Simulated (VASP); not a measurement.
The system is ScSi2.

```
Sc Si
1.0
     3.66000    0.00000    0.00000
    -1.83000    3.16965    0.00000
     0.00000    0.00000    3.87000
Sc Si
1 2
Cartesian
  0.0000 0.0000 0.0000
  0.0000 2.1131 1.9350
  1.8300 1.0565 1.9350
```

* Program: VASP 6.6.1
* Task: relaxation of cell and atoms
* Functional: PBEsol
* Potentials or basis: VASP PAW PBE potentials, release 64 (Sc_sv, Si)
* Cutoff: 500 eV
* k mesh: 9 × 9 × 7
* Occupations: methfessel-paxton, width 0.15 eV
* Spin: no spin polarisation

At the start: pressure 21.8 GPa; volume 14.97 Å³/atom.

How do energy, volume and symmetry change on relaxing?

Over 9 steps the energy falls by 255.4 meV/atom and the volume is 16.47 Å³/atom (+10.0 %); space group P6/mmm (No. 191, to 0.1 Å) before and after.

The path:
```csv
step,energy change (eV),largest force (eV/Å),pressure (GPa),volume (Å³)
1,0.0000,0.0000,21.78,44.90
2,-0.3681,0.0000,-11.65,59.00
3,-0.6532,0.0000,-3.10,52.27
4,-0.6534,0.0000,-2.82,52.11
5,-0.7322,0.0000,-0.92,50.53
6,-0.7627,0.0000,1.55,48.66
7,-0.7641,0.0000,1.07,48.99
8,-0.7657,0.0000,-0.46,49.63
9,-0.7663,0.0000,0.04,49.41
```

Final structure:
```xyz
3
Lattice="4.0048 0.0000 0.0000 -2.0024 3.4683 0.0000 0.0000 0.0000 3.5569" Properties=species:S:1:pos:R:3 pbc="T T T"
Sc    0.0000    0.0000    0.0000
Si    0.0000    2.3122    1.7785
Si    2.0024    1.1561    1.7785
```

Caveat: the PAW data sets were made with another functional, which shifts forces and pressure a little; an odd number of electrons without spin polarisation forces a metal; a magnetic or distorted state may lie lower.

The PBEsol cell relaxation behind this (3 atoms in its input) took 3.3 min (wall time) on one MPI rank of Intel Xeon (Emerald Rapids). Launch command: `mpirun -np 1 vasp_std > vasp.out`. The host was shared with other jobs.
